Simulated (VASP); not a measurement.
## CO: single point with PBEsol

The system is CO.

```
O C
1.0
     7.74175    0.00000    0.00000
     0.00000    7.74175    0.00000
     0.00000    0.00000    7.74175
O C
8 8
Direct
  0.79919 0.30797 0.74434
  0.10341 0.63005 0.32861
  0.39423 0.87785 0.67954
  0.00223 0.81922 0.81023
  0.22145 0.40513 0.67024
  0.78994 0.22216 0.30771
  0.36600 0.40504 0.20774
  0.56902 0.70333 0.12112
  0.70204 0.40714 0.69319
  0.01704 0.74322 0.30553
  0.51810 0.89893 0.75511
  0.93436 0.69996 0.77653
  0.15495 0.32183 0.56107
  0.91420 0.15330 0.30171
  0.38393 0.26795 0.26070
  0.54749 0.84901 0.09415
```

```yaml
Program: VASP 6.6.1
Task: single point
Functional: PBEsol
Potentials_or_basis: VASP PAW PBE potentials, release 64 (O, C)
Cutoff: 520 eV
k_mesh: 1 × 1 × 1
Occupations: fermi-dirac, width 0.02 eV
Spin: no spin polarisation
Dipole_correction: no
Further_INCAR_settings: ALGO = Normal; EDIFF = 1e-06; NBANDS = 54
```

```yaml
Pressure: 1.5 GPa
Largest_force: 6.487 eV/Å
```

Forces on the atoms (eV/Å):
```
O   -0.270  0.153 -0.103
O    1.891 -2.408  0.535
O   -0.762 -0.106 -0.385
O    3.106  5.476  1.565
O   -1.656 -2.137 -2.746
O   -4.901  2.731  0.258
O    0.091 -0.560  0.059
O   -0.146  1.694 -0.315
C    0.124 -0.296  0.112
C   -1.997  2.437 -0.545
C    0.786  0.116  0.139
C   -3.031 -5.285 -1.518
C    1.749  2.146  2.935
C    4.890 -2.730 -0.380
C   -0.069  0.424 -0.125
C    0.195 -1.653  0.514
```

Stress tensor (GPa, compression positive):
```
 2.77 -0.57 -0.11
-0.57  2.00  0.03
-0.11  0.03 -0.28
```

Levels at points of the mesh, in eV from the Fermi level:
```tsv
k point	band 38	band 39	band 40	band 41	band 42	band 43
(0.00, 0.00, 0.00)	-0.82	-0.56	-0.53	4.86	4.96	5.11
```

Wall time 49 s on 1 thread of Intel(R) Xeon(R) Processor (Emerald Rapids), on a shared host, peak memory 0.44 GiB.

Caveat: the k points lie up to 0.81 Å⁻¹ apart, too coarse for converged energies, forces and pressures; the atoms stand as in a frame of molecular dynamics; the PAW data sets were made with another functional, which shifts forces and pressure a little.
